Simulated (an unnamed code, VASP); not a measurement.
**AlAs in VASP and in the unnamed code**

```
Al As
1.0
     0.00000    2.75964    2.90116
     2.75964    0.00000    2.90116
     2.75964    2.75964    0.00000
Al As
1 1
Cartesian
  0.0000 0.0000 0.0000
  4.1395 4.1395 4.3517
```

Change from the starting cell: strain -0.025 along x and y, +0.025 along z, atoms carried along.

Alike in both runs: task single point; functional PBE; k mesh 8 × 8 × 8; occupations gaussian, width 0.05 eV; no spin polarisation.

```csv
,VASP,unnamed code
version,VASP 6.6.1,unnamed code
potentials or method,"VASP PAW PBE potentials, release 64 (Al, As), cutoff 500 eV","scalar-relativistic, plane waves, PAW"
valence electrons in the cell,8,18
```

```tsv
	VASP	unnamed code	unnamed code less VASP
gap on the k mesh at the Fermi level (eV)	1.22	1.23	+0.012
least direct gap on the mesh (eV)	2.15	2.15	-0.008
pressure (GPa)	4.9	4.6	-0.21
traceless stress, the component that is largest in VASP (GPa)	-1.98	-1.99	-0.006
```

VASP's potentials hold 8 valence electrons a cell and the unnamed code's 18, so a difference there can come from the potentials and not from the codes.
